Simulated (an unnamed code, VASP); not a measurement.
# Bi2Te2O: VASP beside the unnamed code

The input INCAR:

```
SYSTEM = Bi2Te2O
PREC = Accurate
ENCUT = 520
EDIFF = 1E-6
ISMEAR = -1
SIGMA = 0.02
LREAL = .FALSE.
LASPH = .TRUE.
NELM = 60
ALGO = Normal
ISIF = 2
LWAVE = .FALSE.
LCHARG = .FALSE.
GGA = PE
NBANDS = 59
```

KPOINTS

```
regular mesh
0
G
  6 6 2
  0 0 0
```

Contents of POSCAR:

```
Bi2Te2O
1.0
    4.1981119892      0.0000000000      0.0000000000
    0.0000000000      4.1981119892      0.0000000000
    0.0000000000      0.0000000000     15.9256773438
Bi Te O
4 4 2
Direct
    0.5000000000      0.0000000000      0.1435907071
    0.0000000000      0.5000000000      0.8564092929
    0.0000000000      0.5000000000      0.4269640637
    0.5000000000      0.0000000000      0.5730359363
    0.0000000000      0.5000000000      0.0938855867
    0.5000000000      0.0000000000      0.9061144133
    0.5000000000      0.0000000000      0.3228889435
    0.0000000000      0.5000000000      0.6771110565
    0.0000000000      0.0000000000      0.5000000000
    0.5000000000      0.5000000000      0.5000000000
```

Input for the unnamed code:

```yaml
crystal:
  lattice:
    - [4.1981119892, 0.0, 0.0]
    - [0.0, 4.1981119892, 0.0]
    - [0.0, 0.0, 15.9256773438]
  atoms:
    - { symbol: Bi, position: [0.5, 0.0, 0.1435907071] }
    - { symbol: Bi, position: [0.0, 0.5, 0.8564092929] }
    - { symbol: Bi, position: [0.0, 0.5, 0.4269640637] }
    - { symbol: Bi, position: [0.5, 0.0, 0.5730359363] }
    - { symbol: Te, position: [0.0, 0.5, 0.0938855867] }
    - { symbol: Te, position: [0.5, 0.0, 0.9061144133] }
    - { symbol: Te, position: [0.5, 0.0, 0.3228889435] }
    - { symbol: Te, position: [0.0, 0.5, 0.6771110565] }
    - { symbol: O, position: [0.0, 0.0, 0.5] }
    - { symbol: O, position: [0.5, 0.5, 0.5] }
kpoints:
  mp_grid: { grid: [6, 6, 2] }
  band_path:
    path:
      - [[0.0, 0.0, 0.0], [4.909300163801e-52, 0.5, 0.0], [0.5, 0.5, 0.0], [0.0, 0.0, 0.0], [0.0, 0.0, 0.5], [4.909300163801e-52, 0.5, 0.5], [0.5, 0.5, 0.5], [0.0, 0.0, 0.5]]
      - [[4.909300163801e-52, 0.5, 0.0], [4.909300163801e-52, 0.5, 0.5]]
      - [[0.5, 0.5, 0.0], [0.5, 0.5, 0.5]]
    npoints: 10
hamiltonian:
  xc: pbe
scf:
  occupations: { method: fermi_dirac, width: 0.02 }
  n_extra_bands: 6
output:
  forces: true
  stress: true
  eigenvalues: true
```

Alike in both runs: task single point; functional PBE; k mesh 6 × 6 × 2; occupations fermi-dirac, width 0.02 eV; no spin polarisation.

```csv
,VASP,unnamed code
version,VASP 6.6.1,unnamed code
potentials or method,"VASP PAW PBE potentials, release 64 (Bi_d, Te, O)","plane waves, PAW"
plane-wave cutoff (eV),520,420
valence electrons in the cell,96,136
```

|  | VASP | unnamed code | unnamed code less VASP |
| --- | --- | --- | --- |
| pressure (GPa) | 2.3 | 2.3 | +0.01 |
| rms of the force components (eV/Å) | 0.097 | 0.089 | -0.0075 |

Atom by atom the forces differ by 0.008 eV/Å (rms over components). With one functional, cell and mesh, what is left measures potentials, basis and numerics. VASP's potentials hold 96 valence electrons a cell and the unnamed code's 136, so a difference there can come from the potentials and not from the codes.

Neither program's run includes spin-orbit coupling.

Run times:

- unnamed code: 26 s of wall time on 4 threads of an AMD EPYC (Zen 3), started by `dft run input.yaml --threads 4 --pin off --max-ram 6451MiB --backend cpu --events-out ev --progress --plain --runs-dir out`.

Each time is that of a single run on a host shared with other jobs, which can slow it. A time includes anything else that the run computed. The unnamed code was a development build. These times show the scale of the cost.
